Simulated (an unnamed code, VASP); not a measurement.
One calculation of Ir, two programs

File INCAR:

```
PREC = Accurate ; ENCUT = 560
EDIFF = 1E-6 ; ISMEAR = 0
SIGMA = 0.15 ; LREAL = False
LASPH = True ; NELM = 120
ALGO = Normal ; ISIF = 2
LWAVE = False ; LCHARG = True
GGA = PS ; LELF = True
LVHAR = True ; NBANDS = 14
GGA_COMPAT = False
```

The input KPOINTS:

```
regular mesh
0
Gamma
  22 22 22
```

POSCAR

```
Ir
1.0
    0.0000000000      1.9197000000      1.8237150000
    1.9197000000      0.0000000000      1.8237150000
    1.9197000000      1.9197000000      0.0000000000
Ir
1
Direct
    0.0000000000      0.0000000000      0.0000000000
```

Input for the unnamed code:

```yaml
crystal:
  lattice:
    - [0.0, 1.9197, 1.823715]
    - [1.9197, 0.0, 1.823715]
    - [1.9197, 1.9197, 0.0]
  atoms:
    - { symbol: Ir, position: [0.0, 0.0, 0.0] }
basis:
  ecutwfc: 420
kpoints:
  mp_grid: { grid: [22, 22, 22] }
hamiltonian:
  xc: pbesol
scf:
  occupations: { method: gaussian, width: 0.15 }
output:
  forces: true
  stress: true
  eigenvalues: true
```

Change from the starting cell: strain -0.0500 x Voigt [0, 0, 1, 0, 0, 0], atoms carried along.

Alike in both runs: task single point; functional PBEsol; k mesh 22 × 22 × 22; occupations gaussian, width 0.15 eV; no spin polarisation.

```csv
,VASP,unnamed code
version,VASP 6.6.1,unnamed code
potentials or method,"VASP PAW PBE potentials, release 64 (Ir_sv_GW)","scalar-relativistic, plane waves, PAW"
plane-wave cutoff (eV),560,420
valence electrons in the cell,17,17
```

|  | VASP | unnamed code | unnamed code less VASP |
| --- | --- | --- | --- |
| gap on the k mesh at the Fermi level (eV) | none | none | - |
| pressure (GPa) | 17.8 | 19.9 | +2.01 |
| traceless stress, the component that is largest in VASP (GPa) | 14.23 | 14.27 | +0.035 |

VASP's potentials were made for PBE, not for PBEsol. A gap of «none» marks a metal or a gap that the smearing closes.

Neither program's run includes spin-orbit coupling.

Run times:

|  | unnamed code | VASP |
| --- | --- | --- |
| wall time | 18 s | not given |
| run on | 1 thread | 1 core |
| processor | Intel Xeon at 2.5 GHz (Skylake/Cascade Lake) | AMD EPYC 9R45 (Zen 5) |
| launch command | `dft run input.yaml --threads 1 --pin off --max-ram 2560MiB --backend cpu --events-out ev --progress --plain --runs-dir out` | `mpirun -np 1 vasp_std > vasp.out` |

Each run was timed once on a shared host, so it is rough. A time includes anything else that the run computed. The unnamed code was a development build.
